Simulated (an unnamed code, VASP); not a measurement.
# SnO2: VASP beside the unnamed code

File POSCAR:

```
SnO2
1.0
    0.0050669339      2.5385339043      2.5385339043
    2.5385339043      0.0050669339      2.5385339043
    2.5385339043      2.5385339043      0.0050669339
Sn O
1 2
Direct
    0.0000000000      0.0000000000      0.0000000000
    0.2500000000      0.2500000000      0.2500000000
    0.7500000000      0.7500000000      0.7500000000
```

The input INCAR.step1:

```
SYSTEM = SnO2
PREC = Accurate
ENCUT = 520
EDIFF = 1E-5
ISMEAR = 0
SIGMA = 0.01
LREAL = .False.
LASPH = .True.
NELM = 100
ALGO = Normal
ISIF = 2
LWAVE = .True.
LCHARG = .False.
GGA = PE
NBANDS = 20
KPAR = 2
```

File INCAR.step2:

```
SYSTEM = SnO2
PREC = Accurate
ENCUT = 520
EDIFF = 1E-6
ISMEAR = 0
SIGMA = 0.01
LREAL = .False.
LASPH = .True.
NELM = 100
ALGO = Normal
ISIF = 2
LWAVE = .False.
LCHARG = .False.
GGA = PE
LHFCALC = .True.
HFSCREEN = 0.2079
PRECFOCK = Normal
ISTART = 1
NBANDS = 20
KPAR = 2
```

File KPOINTS:

```
Automatic mesh
0
Gamma
  6 6 6
  0 0 0
```

Input for the unnamed code:

```yaml
crystal:
  lattice:
    - [0.0050669339, 2.5385339043, 2.5385339043]
    - [2.5385339043, 0.0050669339, 2.5385339043]
    - [2.5385339043, 2.5385339043, 0.0050669339]
  atoms:
    - { symbol: Sn, position: [0.0, 0.0, 0.0] }
    - { symbol: O, position: [0.25, 0.25, 0.25] }
    - { symbol: O, position: [0.75, 0.75, 0.75] }
kpoints:
  mp_grid: { grid: [6, 6, 6] }
  band_path:
    path:
      - [0.0, 0.0, 0.0]
      - [0.5, 0.0, 0.5]
      - [0.625, 0.25, 0.625]
      - [0.375, 0.375, 0.75]
      - [0.5, 0.5, 0.5]
      - [0.5, 0.25, 0.75]
    npoints: 1
hamiltonian:
  xc: hse06
scf:
  occupations: { method: fixed }
  n_extra_bands: 4
output:
  forces: true
  stress: true
  eigenvalues: true
```

Change from the starting cell: shear_111 strain +0.3%.

Alike in both runs: task single point; functional HSE06; k mesh 6 × 6 × 6; no spin polarisation.

```csv
,VASP,unnamed code
version,VASP 6.6.1,unnamed code
potentials or method,"VASP PAW PBE potentials, release 64 (Sn_d, O)","plane waves, PAW"
plane-wave cutoff (eV),520,420
occupations,"gaussian, width 0.01 eV",fixed
valence electrons in the cell,26,26
```

VASP gave:

- gap on the k mesh at the Fermi level (eV): 1.66
- pressure (GPa): -2.5

Task: What did the unnamed code give for the same quantities?

Result: gap on the k mesh at the Fermi level (eV): 1.67; pressure (GPa): -3.4.

The unnamed code's warnings: stress exchange threshold loose, stress scf threshold loose.
